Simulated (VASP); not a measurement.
A run of VASP 6.6.1 is set up as follows.

Contents of INCAR:

```
PREC = Accurate
ENCUT = 690
EDIFF = 1E-6
ISMEAR = 0
SIGMA = 0.1
LREAL = False
LASPH = True
NELM = 300
ALGO = All
ISIF = 2
LWAVE = False
LCHARG = True
GGA = PE
LVHAR = True
NBANDS = 34
GGA_COMPAT = False
LMAXMIX = 6
ISEARCH = 1
KPAR = 4
```

KPOINTS

```
regular mesh
0
Gamma
  4 4 4
```

POSCAR

```
TmZnS3
1.0
    3.8893458700      0.0000000000      0.0000000000
    0.0000000000      3.8893458700      0.0000000000
    0.0000000000      0.0000000000      7.3466874800
Tm Zn S
1 1 3
Direct
    0.0000000000      0.0000000000      0.5000000000
    0.5000000000      0.5000000000      0.0000000000
    0.0000000000      0.0000000000      0.1950091000
    0.0000000000      0.0000000000      0.8049909000
    0.5000000000      0.5000000000      0.5000000000
```

Potentials or basis: VASP PAW PBE potentials, release 64 (Tm, Zn, S).

Command:

```sh
$ cat potpaw_PBE.64/Tm/POTCAR potpaw_PBE.64/Zn/POTCAR potpaw_PBE.64/S/POTCAR > POTCAR
$ mpirun -np 4 vasp_std > vasp.out
```

(1) What does it give for the pressure?

(2) Estimate the band gap on the k mesh.

Results:

(1) 3.5 GPa.

(2) zero (an odd number of electrons rules out a gap without spin polarisation).

Caveat: the k points lie up to 0.40 Å⁻¹ apart, too coarse for converged energies and pressures of a metal; spin-orbit coupling is left out, which moves the levels of the heavy elements; an odd number of electrons without spin polarisation forces a metal; a magnetic or distorted state may lie lower; the run has no spin polarisation; semilocal functionals describe open f shells poorly, which spoils levels, moments and volumes.

Cost: the PBE single point behind this (5 atoms in its input) took 2.3 min (wall time) on 4 MPI ranks of AMD EPYC 9R45 (Zen 5). The host was shared, so the time is rough.
